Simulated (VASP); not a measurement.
Write the native input for VASP 6.6.1 that does the following.

* Task: single point
* Functional: PBE
* Potentials or basis: VASP PAW PBE potentials, release 64 (Be, H, O)
* Cutoff: 600 eV
* k mesh: 5 × 5 × 4
* Occupations: gaussian, width 0.2 eV
* Spin: no spin polarisation
* Dipole correction: no
* Further INCAR settings: ALGO = Normal; EDIFF = 1e-06; NBANDS = 16

The structure of Be2H3O lies in POSCAR:

```
Be2H3O
1.0
    2.9779091366      0.0000000000      0.0000000000
    0.0000000000      2.9779091366      0.0000000000
    0.0000000000      0.0000000000      4.2510375173
Be H O
2 3 1
Direct
    0.0000000000      0.5000000000      0.3303090523
    0.5000000000      0.0000000000      0.6696909477
    0.5000000000      0.5000000000      0.0000000000
    0.0000000000      0.0000000000      0.0000000000
    0.5000000000      0.5000000000      0.5000000000
    0.0000000000      0.0000000000      0.5000000000
```

The cell was generated, and may not be a known phase.

The input as run:

INCAR

```
ALGO = Normal ; EDIFF = 1E-6
ENCUT = 600 ; GGA = PE
GGA_COMPAT = False ; ISIF = 2
ISMEAR = 0 ; LASPH = True
LCHARG = True ; LELF = True
LREAL = False ; LVHAR = True
LWAVE = False ; NBANDS = 16
NELM = 120 ; PREC = Accurate
SIGMA = 0.2
```

KPOINTS

```
k-points
0
Gamma
  5 5 4
```

Potentials or basis: VASP PAW PBE potentials, release 64 (Be, H, O).

Launch:

```sh
$ cat potpaw_PBE.64/Be/POTCAR potpaw_PBE.64/H/POTCAR potpaw_PBE.64/O/POTCAR > POTCAR
$ mpirun -np 1 vasp_std > vasp.out
```

It gave:

```yaml
Pressure: -0.1 GPa
Largest_force: 0.025 eV/Å
Band_gap_on_the_k_mesh: zero (an odd number of electrons rules out a gap without spin polarisation)
```

Caveat: the k points lie up to 0.42 Å⁻¹ apart, too coarse for converged energies and pressures of a metal; an odd number of electrons without spin polarisation forces a metal; a magnetic or distorted state may lie lower.

It took 18 s on 1 thread of Intel Xeon 8481C, with other jobs on the host, peak memory 0.15 GiB.
